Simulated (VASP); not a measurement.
Here is a VASP 6.6.1 calculation.

Contents of INCAR:

```
PREC = Accurate ; ENCUT = 600
EDIFF = 1E-6 ; ISMEAR = 0
SIGMA = 0.1 ; LREAL = False
LASPH = True ; NELM = 60
ALGO = Normal ; ISIF = 3
LWAVE = False ; LCHARG = False
GGA = PE ; IBRION = 2
NSW = 90 ; EDIFFG = -0.04
```

The input KPOINTS:

```
Automatic mesh
0
Gamma
  4 4 2
```

Contents of POSCAR:

```
Ga4AsP3
1.0
    3.8240508600      0.0000000000      0.0000000000
    0.0000000000      3.8240508600      0.0000000000
    0.0000000000      0.0000000000     10.8160491800
Ga P As
4 3 1
Direct
    0.5000000000      0.0000000000      0.6250000000
    0.0000000000      0.5000000000      0.8750000000
    0.5000000000      0.0000000000      0.1250000000
    0.0000000000      0.5000000000      0.3750000000
    0.0000000000      0.0000000000      0.0000000000
    0.5000000000      0.5000000000      0.2500000000
    0.5000000000      0.5000000000      0.7500000000
    0.0000000000      0.0000000000      0.5000000000
```

Potentials or basis: VASP PAW PBE potentials, release 64 (Ga_d, P, As).

The run is started by

```console
$ cat potpaw_PBE.64/Ga_d/POTCAR potpaw_PBE.64/P/POTCAR potpaw_PBE.64/As/POTCAR > POTCAR
$ mpirun -np 1 vasp_std > vasp.out
```

(1) What does it give for the relaxed cell?

(2) What does it give for the band gap on the k mesh?

(3) What does it give for the space group after relaxing (to 0.1 Å)?

(4) Estimate the relaxed volume.

## Answers

(1) a = 3.956 Å, b = 3.956 Å, c = 11.026 Å, α = 90.00°, β = 90.00°, γ = 90.00°.

(2) 1.14 eV.

(3) P-4m2 (No. 115).

(4) 21.57 Å³/atom.

The PBE cell relaxation behind this (8 atoms in its input) needed 18 min (wall time) on one MPI rank of Intel Xeon 6975P-C (Granite Rapids). The host was shared, so the time is rough.
